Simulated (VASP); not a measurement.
Here is a VASP 6.6.1 calculation.

File INCAR:

```
SYSTEM = AlCl3
  PREC = Accurate
  ENCUT = 400
  EDIFF = 1E-6
  ISMEAR = 0
  SIGMA = 0.005
  LREAL = .False.
  LASPH = .True.
  NELM = 120
  ALGO = Normal
  ISIF = 2
  LWAVE = .False.
  LCHARG = .False.
  GGA = RE
  IVDW = 12
  NBANDS = 20
  GGA_COMPAT = .False.
  NELMDL = -8
```

Contents of KPOINTS:

```
regular mesh
0
Gamma
  1 1 1
  0 0 0
```

The input POSCAR:

```
AlCl3
1.0
   13.5921454378      0.0000000000      0.0000000000
    0.0000000000     14.0921454378      0.0000000000
    0.0000000000      0.0000000000     14.5921454378
Al Cl
1 3
Direct
    0.5029591600      0.5047498900      0.5006993200
    0.4104941600      0.4307549400      0.5890134800
    0.5360619200      0.4491754900      0.3722766200
    0.5623275600      0.6343240200      0.5407912200
```

Potentials or basis: VASP PAW PBE potentials, release 64 (Al, Cl).

The run is started by

```sh
$ cat potpaw_PBE.64/Al/POTCAR potpaw_PBE.64/Cl/POTCAR > POTCAR
$ mpirun -np 1 vasp_gam > vasp.out
```

(1) What does it give for the largest force?

(2) Predict the dispersion energy per atom.

(3) Predict the gap between the frontier levels.

## Answers

(1) 0.069 eV/Å.

(2) -0.068 eV.

(3) 5.71 eV.

Caveat: the PAW data sets were made with another functional, which shifts forces and pressure a little.

The revPBE+D3(BJ) single point behind this (4 atoms in its input) took 2.2 min (wall time) on one MPI rank of Intel Xeon Platinum 8375C (Ice Lake). The host was shared with other jobs.
